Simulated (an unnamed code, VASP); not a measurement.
PdSO: VASP beside the unnamed code

```
CELL_PARAMETERS angstrom
3.28952 0.00000 0.00000
-1.64476 2.84881 0.00000
0.00000 0.00000 29.16413
ATOMIC_POSITIONS crystal
Pd 0.00000 0.00000 0.31204
O 0.33333 0.66667 0.34501
S 0.66667 0.33333 0.26874
```

Alike in both runs: task single point; functional LDA; k mesh 12 × 12 × 1; no spin polarisation.

|  | VASP | unnamed code |
| --- | --- | --- |
| version | VASP 6.6.1 | unnamed code |
| potentials or method | VASP PAW LDA potentials, release 64 (Pd, O, S) | plane waves, PAW |
| plane-wave cutoff (eV) | 520 | 420 |
| occupations | gaussian, width 0.01 eV | fixed |
| valence electrons in the cell | 22 | 30 |

|  | VASP | unnamed code | unnamed code less VASP |
| --- | --- | --- | --- |
| gap on the k mesh at the Fermi level (eV) | 0.77 | 0.79 | +0.013 |
| rms of the force components (eV/Å) | 0.263 | 0.268 | +0.0046 |

LDA's correlation is that of Perdew and Zunger in VASP and of Perdew and Wang (1992) in the unnamed code. Atom by atom the forces differ by 0.005 eV/Å (rms over components). VASP's potentials hold 22 valence electrons a cell and the unnamed code's 30, so a difference there can come from the potentials and not from the codes.

Run times:

- unnamed code: 4.6 s of wall time on 4 threads of an Arm Neoverse V2, started by `dft run input.yaml --threads 4 --pin off --max-ram 5529MiB --backend cpu --events-out ev --progress --plain --runs-dir out`.

Each run was timed once on a host shared with other jobs, which can slow it. A run may also have computed things that aren't shown. The unnamed code was a development build.
